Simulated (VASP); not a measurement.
# CdSe (Imm2) in VASP: further runs, part 2 of 2

VASP 6.6.1. Earlier steps stand in the parts before.

### 3 Single point, PBE

Input file INCAR:

```
SYSTEM = CdSe
PREC = Accurate ; ENCUT = 500
EDIFF = 1E-6 ; ISMEAR = 0
SIGMA = 0.02 ; LREAL = .FALSE.
LASPH = .TRUE. ; NELM = 120
ALGO = Normal ; ISIF = 2
LWAVE = .FALSE. ; LCHARG = .FALSE.
GGA = PE ; NBANDS = 26
GGA_COMPAT = .FALSE.
```

Input file KPOINTS:

```
Automatic mesh
0
G
  8 6 8
  0 0 0
```

Input file POSCAR:

```
CdSe
1.0
    4.1909898961      0.0000000000      0.0000000000
    0.0000000000      5.9269547539      0.0000000000
    0.0000000000      0.0000000000      4.5401583794
Cd Se
2 2
Direct
    0.0000000000      0.0000000000      0.0000000000
    0.5000000000      0.5000000000      0.5000056000
    0.5000000000      0.2500000000      0.0000000000
    0.0000000000      0.7500000000      0.5000056000
```

Potentials or basis: VASP PAW PBE potentials, release 64 (Cd, Se).

Command:

```
cat potpaw_PBE.64/Cd/POTCAR potpaw_PBE.64/Se/POTCAR > POTCAR
mpirun -np 1 vasp_std > vasp.out
```

OUTCAR:

```text
SYSTEM = CdSe
   PREC = Accurate
   ENCUT = 500
   EDIFF = 1E-6
   ISMEAR = 0
   LREAL = .FALSE.
   LASPH = .TRUE.
   NELM = 120
   ISIF = 2
   GGA = PE

 ion  position               nearest neighbor table
   1  0.000  0.000  0.000-   3 2.57   3 2.57   4 2.71   4 2.71
   2  0.500  0.500  0.500-   4 2.57   4 2.57   3 2.71   3 2.71
   3  0.500  0.250  0.000-   1 2.57   1 2.57   2 2.71   2 2.71
   4  0.000  0.750  0.500-   2 2.57   2 2.57   1 2.71   1 2.71

  LATTYP: Found a simple orthorhombic cell.
 ALAT       =     4.1909898961
 B/A-ratio  =     1.0833140838
 C/A-ratio  =     1.4142135631

  Lattice vectors:

 A1 = (  -4.1909898961,   0.0000000000,   0.0000000000)
 A2 = (   0.0000000000,   0.0000000000,   4.5401583794)
 A3 = (   0.0000000000,   5.9269547539,   0.0000000000)

Analysis of symmetry for initial positions (statically):
=====================================================================
 Subroutine PRICEL returns:
 Original cell was already a primitive cell.

 Routine SETGRP: Setting up the symmetry group for a
 simple orthorhombic supercell.

[... 172 lines left out ...]

 E-fermi :   1.1262     XC(G=0):  -8.8751

 val. band max:        0.9996616805   @ k =   0.0000   0.0000   0.0000
 cond. band min:       1.5614194277   @ k =   0.0000   0.0000   0.0000
 fundamental gap:      0.5617577472
 Fermi energy:         1.1262430478

 k-point     1 :       0.0000    0.0000    0.0000
  band No.  band energies     occupation
      1     -11.6708      2.00000
      2     -11.1766      2.00000
      3      -7.0660      2.00000
      4      -7.0037      2.00000
      5      -6.9774      2.00000
      6      -6.8452      2.00000
[... 685 lines left out ...]
     25       8.1564      0.00000
     26       9.3840      0.00000

 [... further k-points ...]

------------------------ aborting loop because EDIFF is reached ----------------------------------------

  FORCE on cell =-STRESS in cart. coord.  units (eV):
  Direction    XX          YY          ZZ          XY          YZ          ZX
  --------------------------------------------------------------------------------------
  -------------------------------------------------------------------------------------
  Total        4.9918700      2.6094176     -0.3751749      0.0000000      0.0000000      0.0000000
  in kB       70.9176962     37.0710549     -5.3299739      0.0000000      0.0000000      0.0000000
  external PRESSURE =      34.2195924 kB  Pullay stress =       0.0000000 kB

 VOLUME and BASIS-vectors are now :
 -----------------------------------------------------------------------------
  energy-cutoff  :      500.00
  volume of cell :      112.78
      direct lattice vectors                 reciprocal lattice vectors
     4.190989896  0.000000000  0.000000000     0.238607113  0.000000000  0.000000000
     0.000000000  5.926954754  0.000000000     0.000000000  0.168720708  0.000000000
     0.000000000  0.000000000  4.540158379     0.000000000  0.000000000  0.220256633

 POSITION                                       TOTAL-FORCE (eV/Angst)
 -----------------------------------------------------------------------------------
      0.00000      0.00000      0.00000         0.000000     -0.555818      0.000089
      2.09549      2.96348      2.27010         0.000000     -0.555818     -0.000089
      2.09549      1.48174      0.00000         0.000000      0.555818      0.000131
      0.00000      4.44522      2.27010         0.000000      0.555818     -0.000131
 -----------------------------------------------------------------------------------
    total drift:                                0.000000     -0.000279      0.000000

  FREE ENERGIE OF THE ION-ELECTRON SYSTEM (eV)
  ---------------------------------------------------
  free  energy   TOTEN  =       -10.8273748398 eV

  energy  without entropy=      -10.8273748398  energy(sigma->0) =      -10.82737484
```

OSZICAR:

```text
N       E                     dE             d eps       ncg     rms          rms(c)
DAV:   1     0.237778894804E+03    0.23778E+03   -0.16974E+04  5232   0.121E+03
DAV:   2     0.969942095704E+00   -0.23681E+03   -0.22906E+03  5706   0.305E+02
DAV:   3    -0.114930862261E+02   -0.12463E+02   -0.12396E+02  6180   0.703E+01
DAV:   4    -0.115945700739E+02   -0.10148E+00   -0.10140E+00  5766   0.597E+00
DAV:   5    -0.115951798502E+02   -0.60978E-03   -0.60975E-03  5888   0.446E-01    0.895E+00
DAV:   6    -0.108626619749E+02    0.73252E+00   -0.12406E+00  6092   0.110E+01    0.699E+00
DAV:   7    -0.108282498227E+02    0.34412E-01   -0.51893E-01  5524   0.368E+00    0.271E+00
DAV:   8    -0.108272306536E+02    0.10192E-02   -0.53615E-02  5390   0.232E+00    0.393E-01
DAV:   9    -0.108271699326E+02    0.60721E-04   -0.76752E-03  5654   0.102E+00    0.103E-01
DAV:  10    -0.108272817721E+02   -0.11184E-03   -0.79642E-04  5382   0.312E-01    0.705E-02
DAV:  11    -0.108273838431E+02   -0.10207E-03   -0.24629E-04  5344   0.932E-02    0.280E-02
DAV:  12    -0.108273727508E+02    0.11092E-04   -0.56206E-05  5700   0.804E-02    0.912E-03
DAV:  13    -0.108273749034E+02   -0.21525E-05   -0.12242E-05  5354   0.244E-02    0.772E-03
DAV:  14    -0.108273748398E+02    0.63587E-07   -0.65469E-07  3676   0.490E-03
   1 F= -.10827375E+02 E0= -.10827375E+02  d E =-.117908E-21
```

stdout:

```text
POSCAR found type information on POSCAR CdSe
 POSCAR found :  2 types and       4 ions
 scaLAPACK will be used
 LDA part: xc-table for (Slater+PW92), standard interpolation
 POSCAR, INCAR and KPOINTS ok, starting setup
 FFT: planning ... GRIDC
 FFT: planning ... GRID_SOFT
 FFT: planning ... GRID
 WAVECAR not read
 entering main loop
```

It took 5.3 min on 1 thread of AMD EPYC 7R13, shared host; peak memory 0.39 GiB.

What came out:

```
Free energy            : -10.8274 eV
Pressure               : 3.4 GPa
Largest force          : 0.556 eV/Å
Band gap on the k mesh : 0.56 eV
```

Forces in eV/Å, atoms in the order of the input:
```
Cd   0.000 -0.556  0.000
Cd   0.000 -0.556  0.000
Se   0.000  0.556  0.000
Se   0.000  0.556  0.000
```

Stress tensor (GPa, compression positive):
```
 7.09  0.00  0.00
 0.00  3.71  0.00
 0.00  0.00 -0.53
```

Levels at points of the mesh, in eV from the valence-band top:
| k point | band 15 | band 16 | band 17 | band 18 | band 19 | band 20 | band 21 | band 22 |
| --- | --- | --- | --- | --- | --- | --- | --- | --- |
| (0.00, 0.00, 0.00) | -1.71 | -0.21 | -0.09 | 0.00 | 0.56 | 2.76 | 3.72 | 5.42 |
| (0.50, 0.00, 0.00) | -2.01 | -2.01 | -1.05 | -1.05 | 3.37 | 3.37 | 5.73 | 5.73 |
| (0.00, 0.50, 0.00) | -1.39 | -1.39 | -0.94 | -0.94 | 3.19 | 3.19 | 4.13 | 4.13 |
| (0.50, 0.50, 0.00) | -1.02 | -1.02 | -0.88 | -0.88 | 2.13 | 2.13 | 5.88 | 5.88 |
| (0.00, 0.00, 0.50) | -2.06 | -2.06 | -0.77 | -0.77 | 3.88 | 3.88 | 5.63 | 5.63 |
| (0.50, 0.00, 0.50) | -1.89 | -1.89 | -1.81 | -1.81 | 3.12 | 3.12 | 3.79 | 3.79 |
| (0.00, 0.50, 0.50) | -0.74 | -0.74 | -0.62 | -0.62 | 2.48 | 2.48 | 6.35 | 6.35 |
| (0.50, 0.50, 0.50) | -2.29 | -2.29 | -2.25 | -2.25 | 5.01 | 5.01 | 5.26 | 5.26 |

Caveat: the stress differs along the axes, from -1 to 7 GPa; semilocal functionals underestimate gaps, and a narrow one can read as zero.

### 4 Single point, PBE

This run uses another cell than the first one, of 28.42 Å³/atom.

Input file INCAR:

```
PREC = Accurate
ENCUT = 500
EDIFF = 1E-6
ISMEAR = 0
SIGMA = 0.02
LREAL = F
LASPH = T
NELM = 120
ALGO = Normal
ISIF = 2
LWAVE = F
LCHARG = F
GGA = PE
NBANDS = 26
GGA_COMPAT = F
```

Input file KPOINTS:

```
Automatic mesh
0
Gamma
  8 6 8
```

Input file POSCAR:

```
CdSe
1.0
    4.1909898961      0.0000000000      0.0000000000
    0.0000000000      5.9269547539      0.0000000000
    0.0000000000      0.0000000000      4.5761098943
Cd Se
2 2
Direct
    0.0000000000     -0.0100328052      0.0000000000
    0.5000000000      0.4899671948      0.5000000000
    0.5000000000      0.2600328052      0.0000000000
    0.0000000000      0.7600328052      0.5000000000
```

Command:

```
cat potpaw_PBE.64/Cd/POTCAR potpaw_PBE.64/Se/POTCAR > POTCAR
mpirun -np 1 vasp_std > vasp.out
```

Run time: 4.8 min. Hardware: 1 thread of AMD EPYC 7R13, shared host; peak memory 0.39 GiB.

The run converged. Its results:

```
Free energy            : -10.8927 eV
Pressure               : 2.3 GPa
Largest force          : 0.009 eV/Å
Band gap on the k mesh : 0.40 eV
```

Forces in eV/Å, atoms in the order of the input:
```
Cd   0.000 -0.009  0.000
Cd   0.000 -0.009  0.000
Se   0.000  0.009  0.000
Se   0.000  0.009  0.000
```

Stress tensor (GPa, compression positive):
```
3.96 0.00 0.00
0.00 2.67 0.00
0.00 0.00 0.28
```

Levels at points of the mesh, in eV from the valence-band top:
| k point | band 14 | band 15 | band 16 | band 17 | band 18 | band 19 | band 20 | band 21 | band 22 | band 23 |
| --- | --- | --- | --- | --- | --- | --- | --- | --- | --- | --- |
| (0.00, 0.00, 0.00) | -2.41 | -1.69 | -0.37 | -0.15 | 0.00 | 0.40 | 2.43 | 3.86 | 5.41 | 5.88 |
| (0.50, 0.00, 0.00) | -3.60 | -1.97 | -1.97 | -1.23 | -1.23 | 3.14 | 3.14 | 5.48 | 5.48 | 6.10 |
| (0.00, 0.50, 0.00) | -2.62 | -1.52 | -1.52 | -0.92 | -0.92 | 2.97 | 2.97 | 4.15 | 4.15 | 7.27 |
| (0.50, 0.50, 0.00) | -4.34 | -1.20 | -1.20 | -0.78 | -0.78 | 1.91 | 1.91 | 5.96 | 5.96 | 6.29 |
| (0.00, 0.00, 0.50) | -3.77 | -2.14 | -2.14 | -0.73 | -0.73 | 3.88 | 3.88 | 5.67 | 5.67 | 6.57 |
| (0.50, 0.00, 0.50) | -4.22 | -1.90 | -1.90 | -1.84 | -1.84 | 3.03 | 3.03 | 3.72 | 3.72 | 8.36 |
| (0.00, 0.50, 0.50) | -4.55 | -0.80 | -0.80 | -0.69 | -0.69 | 2.51 | 2.51 | 6.42 | 6.42 | 6.49 |
| (0.50, 0.50, 0.50) | -4.09 | -2.30 | -2.30 | -2.30 | -2.30 | 4.91 | 4.91 | 5.16 | 5.16 | 6.62 |

Caveat: semilocal functionals underestimate gaps, and a narrow one can read as zero.

### 5 Overview

```tsv
cell	k mesh	smearing	gap on the mesh (eV)	pressure (GPa)	largest force (eV/Å)
a = 4.191, b = 5.927, c = 4.540 Å, 4 atoms, atomic positions A	4 × 4 × 4	gaussian 0.1 eV	0.56	3.5	0.56
a = 4.191, b = 5.927, c = 4.540 Å, 4 atoms, atomic positions A	8 × 6 × 8	gaussian 0.02 eV	0.56	3.4	0.56
a = 4.191, b = 5.927, c = 4.576 Å, 4 atoms, atomic positions B	8 × 6 × 8	gaussian 0.02 eV	0.40	2.3	0.01
```

Alike in all rows: task single point; level PBE; potentials or basis VASP PAW PBE potentials, release 64 (Cd, Se); no spin polarisation; cutoff (eV) 500.

Caveats: semilocal functionals underestimate gaps, and a narrow one can read as zero; the stress differs along the axes, from -0 to 7 GPa (at least some runs); the stress differs along the axes, from -1 to 7 GPa (at least some runs).

Total energies depend on the potentials used, so only differences within one code and one set of settings carry meaning.
